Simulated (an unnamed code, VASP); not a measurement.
# CsPbCl3: VASP beside the unnamed code

File POSCAR:

```
CsPbCl3
1.0
    5.6758069162      0.0000000000      0.0000000000
    0.0000000000      5.6758069162      0.0000000000
    0.0000000000      0.0000000000      5.5622907778
Cs Pb Cl
1 1 3
Direct
    0.0000000000      0.0000000000      0.0000000000
    0.5000000000      0.5000000000      0.5000000000
    0.0000000000      0.5000000000      0.5000000000
    0.5000000000      0.0000000000      0.5000000000
    0.5000000000      0.5000000000      0.0000000000
```

The input INCAR.step1:

```
  PREC = Accurate
  ENCUT = 520
  ISMEAR = 0
  SIGMA = 0.02
  LREAL = F
  LASPH = T
  NELM = 80
  NBANDS = 30
  GGA = PE
  ALGO = Normal
  EDIFF = 1E-4
  LWAVE = T
  LCHARG = F
```

Contents of INCAR.step2:

```
  PREC = Accurate
  ENCUT = 520
  EDIFF = 1E-6
  ISMEAR = 0
  SIGMA = 0.02
  LREAL = F
  LASPH = T
  NELM = 80
  ALGO = Normal
  ISIF = 2
  LWAVE = F
  LCHARG = T
  METAGGA = R2SCAN
  LMIXTAU = T
  LELF = T
  LVHAR = T
  NBANDS = 30
  ISTART = 1
```

The input KPOINTS:

```
regular mesh
0
Gamma
  6 6 6
```

Input for the unnamed code:

```yaml
crystal:
  lattice:
    - [5.6758069162, 0.0, 0.0]
    - [0.0, 5.6758069162, 0.0]
    - [0.0, 0.0, 5.5622907778]
  atoms:
    - { symbol: Cs, position: [0.0, 0.0, 0.0] }
    - { symbol: Pb, position: [0.5, 0.5, 0.5] }
    - { symbol: Cl, position: [0.0, 0.5, 0.5] }
    - { symbol: Cl, position: [0.5, 0.0, 0.5] }
    - { symbol: Cl, position: [0.5, 0.5, 0.0] }
basis:
  ecutwfc: 500
kpoints:
  mp_grid: { grid: [6, 6, 6] }
hamiltonian:
  xc: r2scan
scf:
  occupations: { method: gaussian, width: 0.02 }
output:
  forces: true
  stress: true
  eigenvalues: true
```

Change from the starting cell: strain along c alone, the other axes held, atoms relaxed: -2.0 %.

Alike in both runs: task single point; functional r2SCAN; k mesh 6 × 6 × 6; occupations gaussian, width 0.02 eV; no spin polarisation.

|  | VASP | unnamed code |
| --- | --- | --- |
| version | VASP 6.6.1 | unnamed code |
| potentials or method | VASP PAW PBE potentials, release 64 (Cs_sv, Pb_d, Cl) | scalar-relativistic, plane waves, PAW |
| plane-wave cutoff (eV) | 520 | 500 |
| valence electrons in the cell | 44 | 44 |

The unnamed code gave:

```
gap on the k mesh at the Fermi level (eV)                     : 2.31
least direct gap on the mesh (eV)                             : 2.31
pressure (GPa)                                                : 0.5
traceless stress, the component that is largest in VASP (GPa) : 0.74
```

**Question.** What did VASP give for the same quantities?

**Answer.** gap on the k mesh at the Fermi level (eV): 2.33; least direct gap on the mesh (eV): 2.33; pressure (GPa): 0.5; traceless stress, the component that is largest in VASP (GPa): 0.75.

VASP's potentials were made for PBE, not for r2SCAN. With one functional, cell and mesh, what is left measures potentials, basis and numerics.

Neither program's run includes spin-orbit coupling.

Time and hardware:

- unnamed code: 31 s of wall time on 1 thread of an Arm Neoverse V1, started by `dft run input.yaml --threads 1 --pin off --max-ram 2560MiB --backend cpu --events-out ev --progress --plain --runs-dir out`.

Each time is that of a single run on a shared host, so it is rough. A time includes anything else that the run computed. The unnamed code was a development build.
